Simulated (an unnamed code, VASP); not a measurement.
# One calculation of AgCl, two programs

```xyz
4
Lattice="1.8584 -5.5193 0.0000 1.8584 5.5193 0.0000 0.0000 0.0000 3.8977" Properties=species:S:1:pos:R:3 pbc="T T T"
Ag    1.8584   -1.1419    0.9744
Ag    1.8584    1.1419    2.9233
Cl    1.8584    4.0340    2.9233
Cl    1.8584   -4.0340    0.9744
```

Alike in both runs: task single point; functional PBE; k mesh 8 × 8 × 7; occupations fermi-dirac, width 0.05 eV; no spin polarisation.

|  | VASP | unnamed code |
| --- | --- | --- |
| version | VASP 6.6.1 | unnamed code |
| potentials or method | VASP PAW PBE potentials, release 64 (Ag, Cl) | unnamed-code PAW |
| plane-wave cutoff (eV) | 520 | 420 |
| valence electrons in the cell | 36 | 52 |

```tsv
	VASP	unnamed code	unnamed code less VASP
gap on the k mesh at the Fermi level (eV)	0.46	0.46	0.000
least direct gap on the mesh (eV)	2.00	2.00	-0.001
pressure (GPa)	2.7	2.9	+0.16
traceless stress, the component that is largest in VASP (GPa)	-0.15	-0.20	-0.047
rms of the force components (eV/Å)	0.008	0.010	+0.0017
```

Atom by atom the forces differ by 0.002 eV/Å (rms over components). VASP's potentials hold 36 valence electrons a cell and the unnamed code's 52, so a difference there can come from the potentials and not from the codes.

Noted on the unnamed code's run: odd divisions of the mesh miss points on the zone boundary, where band edges often lie, so the gap on the mesh can be too wide.

How long it took:

- unnamed code: 5.2 s of wall time on 2 threads of an Arm Neoverse V2, started by `dft run input.yaml --threads 2 --pin off --max-ram 5120MiB --backend cpu --events-out ev --progress --plain --runs-dir out`.

Each time is that of a single run on a host shared with other jobs, which can slow it. A run may also have computed things that aren't shown. The unnamed code was a development build.
